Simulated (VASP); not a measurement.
# AlAs (gw) (Imm2) in VASP: a series of runs

Runs on AlAs (gw). Level: PBEsol. Tasks: single point.

Program: VASP 6.6.1. These are calculated values, not measurements. Logs are shortened: lines on timing, memory, paths and dates and some standing lists are left out, and cuts for length are marked.

**1. The cell of the first run**

It takes space group Imm2 (No. 44, orthorhombic). The conventional cell has a = 3.972 Å, b = 4.039 Å, c = 5.618 Å, α = 90.00°, β = 90.00°, γ = 90.00°. Within 3.2 Å of Al (site symmetry mm2) lie 4 As at 2.44 to 2.45 Å. As (site symmetry mm2) has 4 Al at 2.44 to 2.45 Å within 3.2 Å.

**2. Single point, PBEsol**

The input, INCAR:

```
SYSTEM = AlAs
  PREC = Accurate
  ENCUT = 500
  EDIFF = 1E-6
  ISMEAR = 0
  SIGMA = 0.01
  LREAL = .False.
  LASPH = .True.
  NELM = 120
  ALGO = Normal
  ISIF = 2
  LWAVE = .False.
  LCHARG = .False.
  GGA = PS
  NBANDS = 11
  GGA_COMPAT = .False.
```

The input, KPOINTS:

```
Automatic mesh
0
Gamma
  4 4 4
  0 0 0
```

The input, POSCAR:

```
AlAs
1.0
    0.0235312778      2.8324573092      2.8089260313
    2.8324573092      0.0235312778      2.8089260313
    2.8559885870      2.8559885870      0.0000000000
Al As
1 1
Direct
    0.0013117057      0.0013117057     -0.0013117057
    0.2486882943      0.2486882943      0.2513117057
```

Potentials or basis: VASP PAW PBE potentials, release 64 (Al, As).

Run with:

```console
$ cat potpaw_PBE.64/Al/POTCAR potpaw_PBE.64/As/POTCAR > POTCAR
$ mpirun -np 1 vasp_std > vasp.out
```

OUTCAR:

```text
SYSTEM = AlAs
   PREC = Accurate
   ENCUT = 500
   EDIFF = 1E-6
   ISMEAR = 0
   LREAL = .False.
   LASPH = .True.
   NELM = 120
   ISIF = 2
   GGA = PS

 ion  position               nearest neighbor table
   1  0.001  0.001  0.999-   2 2.44   2 2.44   2 2.45   2 2.45
   2  0.249  0.249  0.251-   1 2.44   1 2.44   1 2.45   1 2.45

  LATTYP: Found a body centered orthorhombic cell.
 ALAT       =     3.9724212893
 B/A-ratio  =     1.0167546440
 C/A-ratio  =     1.4142135623

  Lattice vectors:

 A1 = (   2.8324573092,   0.0235312778,  -2.8089260313)
 A2 = (  -2.8324573092,  -0.0235312778,  -2.8089260313)
 A3 = (   0.0235312778,   2.8324573092,   2.8089260313)

Analysis of symmetry for initial positions (statically):
=====================================================================
 Subroutine PRICEL returns:
 Original cell was already a primitive cell.

 Routine SETGRP: Setting up the symmetry group for a
 body centered orthorhombic supercell.

 Subroutine GETGRP returns: Found  4 space group operations
 (whereof  4 operations were pure point group operations)
 out of a pool of  8 trial point group operations.

The static configuration has the point symmetry C_2v.

Analysis of symmetry for dynamics (positions and initial velocities):
=====================================================================
 Subroutine PRICEL returns:
 Original cell was already a primitive cell.

 Routine SETGRP: Setting up the symmetry group for a
 body centered orthorhombic supercell.

 Subroutine GETGRP returns: Found  4 space group operations
 (whereof  4 operations were pure point group operations)
 out of a pool of  8 trial point group operations.

The dynamic configuration has the point symmetry C_2v.

 Subroutine INISYM returns: Found  4 space group operations
 (whereof  4 operations are pure point group operations),
 and found     1 'primitive' translations

----------------------------------------------------------------------------------------

                                     Primitive cell

  volume of cell :      45.0679

  direct lattice vectors                    reciprocal lattice vectors
     0.023531278  2.832457309  2.808926031    -0.178003975  0.178003975  0.178003975
     2.832457309  0.023531278  2.808926031     0.178003975 -0.178003975  0.178003975
     2.855988587  2.855988587  0.000000000     0.175070728  0.175070728 -0.178003975

  length of vectors
     3.989164521  3.989164521  4.038977794     0.308311929  0.308311929  0.304934312

  position of ions in fractional coordinates (direct lattice)
     0.001311706  0.001311706  0.998688294
     0.248688294  0.248688294  0.251311706

  ion indices of the primitive-cell ions
   primitive index   ion index
                 1           1
                 2           2

----------------------------------------------------------------------------------------

 KPOINTS: Automatic mesh

Automatic generation of k-mesh.
 Grid dimensions read from file:
 generate k-points for:    4    4    4

 Generating k-lattice:

  Cartesian coordinates                     Fractional coordinates (reciprocal lattice)
    -0.044500994  0.044500994  0.044500994     0.250000000 -0.000000000  0.000000000
     0.044500994 -0.044500994  0.044500994    -0.000000000  0.250000000  0.000000000
     0.043767682  0.043767682 -0.044500994     0.000000000  0.000000000  0.250000000

  Length of vectors
     0.077077982  0.077077982  0.076233578

  Shift w.r.t. Gamma in fractional coordinates (k-lattice)
     0.000000000  0.000000000  0.000000000

 Subroutine IBZKPT returns following result:
 ===========================================

 Found     18 irreducible k-points:

 Following reciprocal coordinates:
            Coordinates               Weight
  0.000000  0.000000  0.000000      1.000000
  0.250000  0.000000  0.000000      4.000000
  0.500000  0.000000  0.000000      2.000000
  0.250000  0.250000  0.000000      2.000000
  0.500000  0.250000  0.000000      4.000000
 -0.250000  0.250000  0.000000      2.000000
[... 10 lines left out ...]
  0.250000  0.250000  0.500000      2.000000
 -0.250000  0.250000  0.500000      2.000000
   k-points           NKPTS =     18   k-points in BZ     NKDIM =     18   number of bands    NBANDS=     11
   number of dos      NEDOS =    301   number of ions     NIONS =      2
   total plane-waves  NPLWV =  27000
   dimension x,y,z NGX =    30 NGY =   30 NGZ =   30
   dimension x,y,z NGXF=    60 NGYF=   60 NGZF=   60
   ions per type =               1   1
   NGX,Y,Z   is equivalent  to a cutoff of  12.50, 12.50, 12.35 a.u.
   NGXF,Y,Z  is equivalent  to a cutoff of  25.00, 25.00, 24.70 a.u.
 SYSTEM =  AlAs
   PREC   = accura    normal or accurate (medium, high low for compatibility)
   ISTART =      0    job   : 0-new  1-cont  2-samecut
   ICHARG =      2    charge: 1-file 2-atom 10-const
   ISPIN  =      1    spin polarized calculation?
   LNONCOLLINEAR =      F non collinear calculations
   LSORBIT =      F    spin-orbit coupling
   LASPH  =      T    aspherical Exc in radial PAW
   ENCUT  =  500.0 eV  36.75 Ry    6.06 a.u.   7.27  7.27  7.36*2*pi/ulx,y,z
   NELM   =    120;   NELMIN=  2; NELMDL= -5     # of ELM steps
   EDIFF  = 0.1E-05   stopping-criterion for ELM
   LREAL  =      F    real-space projection
   EDIFFG = 0.1E-04   stopping-criterion for IOM
   NSW    =      0    number of steps for IOM
   IBRION =     -1    ionic relax: 0-MD 1-quasi-New 2-CG
   NFREE  =      0    steps in history (QN), initial steepest desc. (CG)
   ISIF   =      2    stress and relaxation
   ISYM   =      2    0-nonsym 1-usesym 2-fastsym
   POTIM  = 0.5000    time-step for ionic-motion
   TEBEG  =    0.0;   TEEND  =   0.0 temperature during run
   PSTRESS=    0.0 pullay stress
   NELECT =       8.0000    total number of electrons
   NUPDOWN=      -1.0000    fix difference up-down
   EMIN   =  10.00;   EMAX   =-10.00  energy-range for DOS
   EFERMI =   0.00;   METHOD = LEGACY
   ISMEAR =     0;   SIGMA  =   0.01  broadening in eV -4-tet -1-fermi 0-gaus
   EFERMI_NEDOS =   21; number of points for ismear=-14 and -15
   IALGO  =     38    algorithm
   IMIX   =      4    mixing-type and parameters
     AMIX     =   0.40;   BMIX     =  1.00
     AMIX_MAG =   1.60;   BMIX_MAG =  1.00
  volume/ion in A,a.u.               =      22.53       152.07
  Fermi-wavevector in a.u.,A,eV,Ry     =   0.920059  1.738660 11.517455  0.846509
  Thomas-Fermi vector in A             =   2.045323
   LORBIT       =      0    0 simple, 1 ext, 2 COOP (PROOUT), +10 PAW based schemes
   GGA     = PS    functional components
   LHFCALC =     F    Hartree Fock is set to
   AEXX    =    0.0000 exact exchange contribution
   IVDW    =     0    specifies the selected vdW correction
   LEPSILON=     F    determine dielectric tensor
   LRPA    =     F    only Hartree local field effects (RPA)
 non-spin polarized calculation
 Gauss-broadening in eV      SIGMA  =   0.01
  energy-cutoff  :      500.00
  volume of cell :       45.07
 maximum number of plane-waves:      1162
 NGX is ok and might be reduce to    30
   NGX = 15   NGY = 15   NGZ = 15

 number of electron       8.0000000 magnetization

 Free energy of the ion-electron system (eV)
  ---------------------------------------------------
  ext. energy  EPLUGINS =         0.00000000
  ---------------------------------------------------
  free energy    TOTEN  =        -9.93762404 eV

  energy without entropy =       -9.93762404  energy(sigma->0) =       -9.93762404

 E-fermi :   4.0450     XC(G=0):  -9.2028

 val. band max:        3.9573075823   @ k =   0.0000   0.0000   0.0000
 cond. band min:       5.1310249791   @ k =   0.5000   0.5000   0.0000
 fundamental gap:      1.1737173968
 Fermi energy:         4.0449968922

 k-point     1 :       0.0000    0.0000    0.0000
  band No.  band energies     occupation
      1      -8.0263      2.00000
      2       3.8140      2.00000
      3       3.9227      2.00000
      4       3.9573      2.00000
      5       5.9049      0.00000
      6       8.0520      0.00000
      7       8.1425      0.00000
      8       8.2397      0.00000
      9      12.6196      0.00000
     10      12.7993      0.00000
     11      12.9475      0.00000

 k-point     2 :       0.2500    0.0000    0.0000
  band No.  band energies     occupation
      1      -7.4302      2.00000
      2       0.5064      2.00000
      3       3.3167      2.00000
      4       3.4369      2.00000
      5       6.3962      0.00000
      6       8.6781      0.00000
      7       8.7960      0.00000
      8      10.3441      0.00000
      9      12.0361      0.00000
     10      12.1962      0.00000
     11      13.0912      0.00000

 k-point     3 :       0.5000    0.0000    0.0000
  band No.  band energies     occupation
      1      -6.5503      2.00000
      2      -1.7328      2.00000
      3       2.9623      2.00000
      4       3.0825      2.00000
      5       5.9032      0.00000
      6       8.3957      0.00000
      7       8.5297      0.00000
      8      11.4161      0.00000
      9      15.0358      0.00000
     10      15.3660      0.00000
     11      15.5175      0.00000
[... 183 lines left out ...]
 k-point    17 :       0.2500    0.2500    0.5000
  band No.  band energies     occupation
      1      -6.6891      2.00000
      2      -0.6973      2.00000
      3       0.9728      2.00000
      4       3.0197      2.00000
      5       7.2674      0.00000
      6       9.6802      0.00000
      7       9.8073      0.00000
      8      10.2626      0.00000
      9      11.5562      0.00000
     10      13.8296      0.00000
     11      16.2331      0.00000

 k-point    18 :      -0.2500    0.2500    0.5000
  band No.  band energies     occupation
      1      -5.9868      2.00000
      2      -1.2414      2.00000
      3       0.6411      2.00000
      4       0.9986      2.00000
      5       8.1649      0.00000
      6       9.5962      0.00000
      7       9.6149      0.00000
      8       9.9184      0.00000
      9      14.3507      0.00000
     10      16.0733      0.00000
     11      16.3868      0.00000

------------------------ aborting loop because EDIFF is reached ----------------------------------------

  FORCE on cell =-STRESS in cart. coord.  units (eV):
  Direction    XX          YY          ZZ          XY          YZ          ZX
  --------------------------------------------------------------------------------------
  -------------------------------------------------------------------------------------
  Total        0.4112613      0.4112613      0.5320876     -0.2449992      0.0000000      0.0000000
  in kB       14.6204696     14.6204696     18.9158842     -8.7098011      0.0000000      0.0000000
  external PRESSURE =      16.0522745 kB  Pullay stress =       0.0000000 kB

 VOLUME and BASIS-vectors are now :
 -----------------------------------------------------------------------------
  energy-cutoff  :      500.00
  volume of cell :       45.07
      direct lattice vectors                 reciprocal lattice vectors
     0.023531278  2.832457309  2.808926031    -0.178003975  0.178003975  0.178003975
     2.832457309  0.023531278  2.808926031     0.178003975 -0.178003975  0.178003975
     2.855988587  2.855988587  0.000000000     0.175070728  0.175070728 -0.178003975

 POSITION                                       TOTAL-FORCE (eV/Angst)
 -----------------------------------------------------------------------------------
      2.85599      2.85599      0.00737         0.000000      0.000000     -0.003286
      1.42799      1.42799      1.39709         0.000000      0.000000      0.003286
 -----------------------------------------------------------------------------------
    total drift:                                0.000000      0.000000      0.000026

  FREE ENERGIE OF THE ION-ELECTRON SYSTEM (eV)
  ---------------------------------------------------
  free  energy   TOTEN  =        -9.9376240420 eV

  energy  without entropy=       -9.9376240420  energy(sigma->0) =       -9.93762404
```

Wall time 10 s (1 thread of Intel Xeon 6975P-C, shared host); peak memory 0.17 GiB.

What came out:

* Free energy: -9.9376 eV
* Pressure: 1.6 GPa
* Largest force: 0.003 eV/Å
* Band gap on the k mesh: 1.17 eV, indirect (least direct gap 1.95 eV)

Forces on the atoms (eV/Å):
```
Al   0.000  0.000 -0.003
As   0.000  0.000  0.003
```

Caveat: the k points lie up to 0.48 Å⁻¹ apart; the PAW data sets were made with another functional, which shifts forces and pressure a little. A k mesh can miss the band edges.

**3. Single point, PBEsol**

The input, INCAR:

```
ALGO     = Normal         # electronic algorithm
EDIFF    = 1E-6           # SCF threshold, eV
ENCUT    = 500            # plane-wave cutoff, eV
GGA      = PS             # functional
GGA_COMPAT= False        
ISIF     = 2              # what is computed and relaxed
ISMEAR   = 0              # smearing method
LASPH    = True           # aspherical terms in the spheres
LCHARG   = False          # write CHGCAR
LREAL    = False          # projectors in reciprocal space
LWAVE    = False          # write WAVECAR
NBANDS   = 11             # bands
NELM     = 120            # most SCF steps
PREC     = Accurate       # precision mode
SIGMA    = 0.01           # smearing width, eV
```

The input, KPOINTS:

```
k-points
0
Gamma
  4 4 4
```

POSCAR is that of step 2.

Potentials or basis: VASP PAW PBE potentials, release 64 (Al, As).

Run with:

```console
$ cat potpaw_PBE.64/Al/POTCAR potpaw_PBE.64/As/POTCAR > POTCAR
$ mpirun -np 1 vasp_std > vasp.out
```

OUTCAR:

```text
EDIFF = 1E-6
   ENCUT = 500
   GGA = PS
   ISIF = 2
   ISMEAR = 0
   LASPH = True
   LREAL = False
   NELM = 120
   PREC = Accurate

 ion  position               nearest neighbor table
   1  0.001  0.001  0.999-   2 2.44   2 2.44   2 2.45   2 2.45
   2  0.249  0.249  0.251-   1 2.44   1 2.44   1 2.45   1 2.45

  LATTYP: Found a body centered orthorhombic cell.
 ALAT       =     3.9724212893
 B/A-ratio  =     1.0167546440
 C/A-ratio  =     1.4142135623

  Lattice vectors:

 A1 = (   2.8324573092,   0.0235312778,  -2.8089260313)
 A2 = (  -2.8324573092,  -0.0235312778,  -2.8089260313)
 A3 = (   0.0235312778,   2.8324573092,   2.8089260313)

Analysis of symmetry for initial positions (statically):
=====================================================================
 Subroutine PRICEL returns:
 Original cell was already a primitive cell.

 Routine SETGRP: Setting up the symmetry group for a
 body centered orthorhombic supercell.

 Subroutine GETGRP returns: Found  4 space group operations
 (whereof  4 operations were pure point group operations)
 out of a pool of  8 trial point group operations.

[... 165 lines left out ...]
      1      -8.0263      2.00000
      2       3.8140      2.00000
      3       3.9227      2.00000
      4       3.9573      2.00000
      5       5.9049      0.00000
      6       8.0520      0.00000
      7       8.1425      0.00000
      8       8.2397      0.00000
      9      12.6196      0.00000
     10      12.7993      0.00000
     11      12.9475      0.00000
[... 225 lines left out ...]
 k-point    18 :      -0.2500    0.2500    0.5000
  band No.  band energies     occupation
      1      -5.9868      2.00000
      2      -1.2414      2.00000
      3       0.6411      2.00000
      4       0.9986      2.00000
      5       8.1649      0.00000
      6       9.5962      0.00000
      7       9.6149      0.00000
      8       9.9184      0.00000
      9      14.3507      0.00000
     10      16.0733      0.00000
     11      16.3868      0.00000

------------------------ aborting loop because EDIFF is reached ----------------------------------------

  FORCE on cell =-STRESS in cart. coord.  units (eV):
  Direction    XX          YY          ZZ          XY          YZ          ZX
  --------------------------------------------------------------------------------------
  -------------------------------------------------------------------------------------
  Total        0.4112613      0.4112613      0.5320876     -0.2449992      0.0000000      0.0000000
  in kB       14.6204696     14.6204696     18.9158842     -8.7098011      0.0000000      0.0000000
  external PRESSURE =      16.0522745 kB  Pullay stress =       0.0000000 kB

 VOLUME and BASIS-vectors are now :
 -----------------------------------------------------------------------------
  energy-cutoff  :      500.00
  volume of cell :       45.07
      direct lattice vectors                 reciprocal lattice vectors
     0.023531278  2.832457309  2.808926031    -0.178003975  0.178003975  0.178003975
     2.832457309  0.023531278  2.808926031     0.178003975 -0.178003975  0.178003975
     2.855988587  2.855988587  0.000000000     0.175070728  0.175070728 -0.178003975

 POSITION                                       TOTAL-FORCE (eV/Angst)
 -----------------------------------------------------------------------------------
      2.85599      2.85599      0.00737         0.000000      0.000000     -0.003286
      1.42799      1.42799      1.39709         0.000000      0.000000      0.003286
 -----------------------------------------------------------------------------------
    total drift:                                0.000000      0.000000      0.000026

  FREE ENERGIE OF THE ION-ELECTRON SYSTEM (eV)
  ---------------------------------------------------
  free  energy   TOTEN  =        -9.9376240420 eV

  energy  without entropy=       -9.9376240420  energy(sigma->0) =       -9.93762404
```

OSZICAR:

```text
N       E                     dE             d eps       ncg     rms          rms(c)
DAV:   1     0.121849336654E+02    0.12185E+02   -0.27623E+03   396   0.510E+02
DAV:   2    -0.925008671702E+01   -0.21435E+02   -0.20391E+02   476   0.881E+01
DAV:   3    -0.102296107746E+02   -0.97952E+00   -0.97793E+00   512   0.181E+01
DAV:   4    -0.102366480605E+02   -0.70373E-02   -0.70367E-02   459   0.183E+00
DAV:   5    -0.102367699156E+02   -0.12186E-03   -0.12185E-03   500   0.239E-01    0.336E+00
DAV:   6    -0.999250746992E+01    0.24426E+00   -0.37612E-01   444   0.223E+00    0.192E+00
DAV:   7    -0.993908925986E+01    0.53418E-01   -0.19709E-01   438   0.173E+00    0.679E-01
DAV:   8    -0.993753349070E+01    0.15558E-02   -0.12845E-02   455   0.536E-01    0.101E-01
DAV:   9    -0.993755712469E+01   -0.23634E-04   -0.56589E-04   452   0.126E-01    0.479E-02
DAV:  10    -0.993761876803E+01   -0.61643E-04   -0.64920E-05   468   0.439E-02    0.104E-02
DAV:  11    -0.993762420506E+01   -0.54370E-05   -0.86363E-06   448   0.151E-02    0.584E-03
DAV:  12    -0.993762404203E+01    0.16302E-06   -0.15666E-06   342   0.553E-03
   1 F= -.99376240E+01 E0= -.99376240E+01  d E =-.355255E-37
```

stdout:

```text
POSCAR found type information on POSCAR AlAs
 POSCAR found :  2 types and       2 ions
 scaLAPACK will be used
 -----------------------------------------------------------------------------
|                                                                             |
|                                                                             |
|     You enforced a specific xc type in the INCAR file but a different       |
|     I HOPE YOU KNOW WHAT YOU ARE DOING!                                     |
|                                                                             |
 -----------------------------------------------------------------------------

 LDA part: xc-table for (Slater+PW92), standard interpolation
 POSCAR, INCAR and KPOINTS ok, starting setup
 FFT: planning ... GRIDC
 FFT: planning ... GRID_SOFT
 FFT: planning ... GRID
 WAVECAR not read
 entering main loop
```

It took 11 s on 1 thread of Intel Xeon 6975P-C, shared host; peak memory 0.16 GiB.

What came out:

* Free energy: -9.9376 eV
* Pressure: 1.6 GPa
* Largest force: 0.003 eV/Å
* Band gap on the k mesh: 1.17 eV, indirect (least direct gap 1.95 eV)

Forces on the atoms (eV/Å):
```
Al   0.000  0.000 -0.003
As   0.000  0.000  0.003
```

Caveat: the k points lie up to 0.48 Å⁻¹ apart; the PAW data sets were made with another functional, which shifts forces and pressure a little. A k mesh can miss the band edges.
